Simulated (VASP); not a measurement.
# Al3SiNi (Pm-3m) in VASP: a series of runs, part 2 of 2

VASP 6.6.1. The steps go on from the part before.

## Step 4: Single point, PBE, collinear spin, ferromagnetic start

This run uses another cell than the first one, of 19.97 Å³/atom.

The input, INCAR:

```
SYSTEM = Al3SiNi
ALGO = Normal ; EDIFF = 1E-6
ENCUT = 520 ; GGA = PE
ISIF = 2 ; ISMEAR = 0
ISPIN = 2 ; LASPH = .TRUE.
LCHARG = .FALSE. ; LMAXMIX = 4
LORBIT = 11 ; LREAL = .FALSE.
LWAVE = .FALSE. ; MAGMOM = 0 0 0 0 2
NBANDS = 24 ; NELM = 150
PREC = Accurate ; SIGMA = 0.1
```

The input, KPOINTS:

```
k-points
0
G
  4 4 4
  0 0 0
```

The input, POSCAR:

```
Al3SiNi
1.0
    4.6392619446      0.0000000000      0.0000000000
    0.0000000000      4.6392619446      0.0000000000
    0.0000000000      0.0000000000      4.6392619446
Al Si Ni
3 1 1
Direct
    0.0000000000      0.5000000000      0.5000000000
    0.5000000000      0.5000000000      0.0000000000
    0.5000000000      0.0000000000      0.5000000000
    0.5000000000      0.5000000000      0.5000000000
    0.0000000000      0.0000000000      0.0000000000
```

Potentials or basis: VASP PAW PBE potentials, release 64 (Al, Si, Ni).

The run is started by

```
$ cat potpaw_PBE.64/Al/POTCAR potpaw_PBE.64/Si/POTCAR potpaw_PBE.64/Ni/POTCAR > POTCAR
$ mpirun -np 1 vasp_std > vasp.out
```

OUTCAR:

```text
SYSTEM = Al3SiNi
   EDIFF = 1E-6
   ENCUT = 520
   GGA = PE
   ISIF = 2
   ISMEAR = 0
   ISPIN = 2
   LASPH = .TRUE.
   LORBIT = 11
   LREAL = .FALSE.
   NELM = 150
   PREC = Accurate

 ion  position               nearest neighbor table
   1  0.000  0.500  0.500-   4 2.32   4 2.32   2 3.28   2 3.28   3 3.28   2 3.28   3 3.28   3 3.28
                             2 3.28   3 3.28
   2  0.500  0.500  0.000-   4 2.32   4 2.32   1 3.28   1 3.28   3 3.28   3 3.28   3 3.28   3 3.28
                             1 3.28   1 3.28
   3  0.500  0.000  0.500-   4 2.32   4 2.32   1 3.28   2 3.28   1 3.28   2 3.28   2 3.28   2 3.28
                             1 3.28   1 3.28
   4  0.500  0.500  0.500-   1 2.32   2 2.32   3 2.32   2 2.32   3 2.32   1 2.32
   5  0.000  0.000  0.000-

  LATTYP: Found a simple cubic cell.
 ALAT       =     4.6392619446

  Lattice vectors:

 A1 = (   4.6392619446,   0.0000000000,   0.0000000000)
 A2 = (   0.0000000000,   4.6392619446,   0.0000000000)
 A3 = (   0.0000000000,   0.0000000000,   4.6392619446)

Analysis of symmetry for initial positions (statically):
=====================================================================
 Subroutine PRICEL returns:
 Original cell was already a primitive cell.

 Routine SETGRP: Setting up the symmetry group for a
 simple cubic supercell.

 Subroutine GETGRP returns: Found 48 space group operations
 (whereof 48 operations were pure point group operations)
 out of a pool of 48 trial point group operations.

The static configuration has the point symmetry O_h .

Analysis of symmetry for dynamics (positions and initial velocities):
=====================================================================
 Subroutine PRICEL returns:
 Original cell was already a primitive cell.

 Routine SETGRP: Setting up the symmetry group for a
 simple cubic supercell.

 Subroutine GETGRP returns: Found 48 space group operations
 (whereof 48 operations were pure point group operations)
 out of a pool of 48 trial point group operations.

The dynamic configuration has the point symmetry O_h .

[... 158 lines left out ...]
 fundamental gap:      0.0852908176
 Fermi energy:         5.5856303212

 spin component 1

 k-point     1 :       0.0000    0.0000    0.0000
  band No.  band energies     occupation
      1      -5.8269      1.00000
      2       1.0799      1.00000
      3       1.0799      1.00000
      4       1.0799      1.00000
      5       2.3014      1.00000
      6       2.7403      1.00000
[... 249 lines left out ...]
     22      14.3992      0.00000
     23      14.3992      0.00000
 Fermi energy:         5.5856303212

 spin component 2

 k-point     1 :       0.0000    0.0000    0.0000
  band No.  band energies     occupation
      1      -5.8267      1.00000
      2       1.0801      1.00000
      3       1.0801      1.00000
      4       1.0801      1.00000
      5       2.3002      1.00000
      6       2.7366      1.00000
[... 249 lines left out ...]
     22      14.3969      0.00000
     23      14.3969      0.00000
 [bands above 23 left out]

------------------------ aborting loop because EDIFF is reached ----------------------------------------

  FORCE on cell =-STRESS in cart. coord.  units (eV):
  Direction    XX          YY          ZZ          XY          YZ          ZX
  --------------------------------------------------------------------------------------
  -------------------------------------------------------------------------------------
  Total        0.1563755      0.1563755      0.1563755      0.0000000     -0.0000000      0.0000000
  in kB        2.5091842      2.5091842      2.5091842      0.0000000     -0.0000000      0.0000000
  external PRESSURE =       2.5091842 kB  Pullay stress =       0.0000000 kB

 VOLUME and BASIS-vectors are now :
 -----------------------------------------------------------------------------
  energy-cutoff  :      520.00
  volume of cell :       99.85
      direct lattice vectors                 reciprocal lattice vectors
     4.639261945  0.000000000  0.000000000     0.215551528  0.000000000  0.000000000
     0.000000000  4.639261945  0.000000000     0.000000000  0.215551528  0.000000000
     0.000000000  0.000000000  4.639261945     0.000000000  0.000000000  0.215551528

 POSITION                                       TOTAL-FORCE (eV/Angst)
 -----------------------------------------------------------------------------------
      0.00000      2.31963      2.31963         0.000000      0.000000      0.000000
      2.31963      2.31963      0.00000         0.000000      0.000000      0.000000
      2.31963      0.00000      2.31963         0.000000      0.000000      0.000000
      2.31963      2.31963      2.31963         0.000000      0.000000      0.000000
      0.00000      0.00000      0.00000         0.000000      0.000000      0.000000
 -----------------------------------------------------------------------------------
    total drift:                                0.000000      0.000000      0.000000

  FREE ENERGIE OF THE ION-ELECTRON SYSTEM (eV)
  ---------------------------------------------------
  free  energy   TOTEN  =       -17.6684987054 eV

  energy  without entropy=      -17.6443709111  energy(sigma->0) =      -17.65643481

 total charge

# of ion       s       p       d       tot
------------------------------------------
    1        0.458   0.299   0.000   0.758
    2        0.458   0.299   0.000   0.758
    3        0.458   0.299   0.000   0.758
    4        0.807   1.043   0.000   1.850
    5        0.352   0.121   8.392   8.865
--------------------------------------------------
tot          2.535   2.061   8.392  12.988

 magnetization (x)

# of ion       s       p       d       tot
------------------------------------------
    1       -0.000  -0.000   0.000  -0.000
    2       -0.000  -0.000   0.000  -0.000
    3       -0.000  -0.000   0.000  -0.000
    4        0.000   0.000   0.000   0.000
    5       -0.000  -0.001  -0.037  -0.038
--------------------------------------------------
tot          0.000  -0.001  -0.037  -0.038
```

OSZICAR:

```text
N       E                     dE             d eps       ncg     rms          rms(c)
DAV:   1     0.736664290985E+02    0.73666E+02   -0.82404E+03   960   0.803E+02
DAV:   2    -0.166677118855E+02   -0.90334E+02   -0.82823E+02  1008   0.161E+02
[... 15 lines left out ...]
DAV:  18    -0.176686077584E+02    0.14481E-03   -0.13244E-04  1400   0.606E-02    0.131E-01
DAV:  19    -0.176685708264E+02    0.36932E-04   -0.18561E-05  1296   0.240E-02    0.108E-01
DAV:  20    -0.176685269987E+02    0.43828E-04   -0.25501E-05  1096   0.310E-02    0.708E-02
DAV:  21    -0.176684971802E+02    0.29819E-04   -0.42728E-05  1288   0.444E-02    0.217E-02
DAV:  22    -0.176684979792E+02   -0.79901E-06   -0.14599E-05  1352   0.239E-02    0.211E-02
DAV:  23    -0.176684987054E+02   -0.72621E-06   -0.64419E-07   624   0.389E-03
   1 F= -.17668499E+02 E0= -.17656435E+02  d E =-.241278E-01  mag=    -0.0395
```

It took 51 s on 1 thread of Intel Xeon Platinum 8488C (Sapphire Rapids), shared host; peak memory 0.25 GiB.

Results:

- Free energy: -17.6685 eV
- Pressure: 0.3 GPa
- Net moment: -0.04 μB per cell
- Site moments: Al -0.00; Si +0.00; Ni -0.04 μB
- Valence electrons inside the program's atomic spheres: Al 0.76; Si 1.85; Ni 8.87

Levels at points of the mesh, in eV from the Fermi level:
Spin up:
| k point | band 9 | band 10 | band 11 | band 12 | band 13 | band 14 | band 15 | band 16 |
| --- | --- | --- | --- | --- | --- | --- | --- | --- |
| (0.00, 0.00, 0.00) | -0.69 | -0.69 | -0.27 | -0.27 | 2.75 | 2.75 | 2.75 | 3.83 |
| (0.50, 0.00, 0.00) | -0.60 | -0.60 | -0.58 | -0.52 | -0.02 | -0.02 | 2.10 | 3.91 |
| (0.50, 0.50, 0.00) | -0.58 | -0.54 | -0.08 | 1.09 | 1.09 | 1.42 | 1.42 | 3.52 |
| (0.50, 0.50, 0.50) | -0.53 | -0.53 | -0.51 | -0.51 | -0.51 | 3.79 | 3.79 | 4.94 |
Spin down:
```
           k point  band 10  band 11  band 12  band 13  band 14  band 15
(0.00, 0.00, 0.00)    -0.73    -0.31    -0.31     2.75     2.75     2.75
(0.50, 0.00, 0.00)    -0.63    -0.62    -0.52    -0.02    -0.02     2.08
(0.50, 0.50, 0.00)    -0.59    -0.11     1.09     1.09     1.41     1.41
(0.50, 0.50, 0.50)    -0.57    -0.54    -0.54    -0.54     3.79     3.79
```

Caveat: the moments typed at the start vanished in this run.
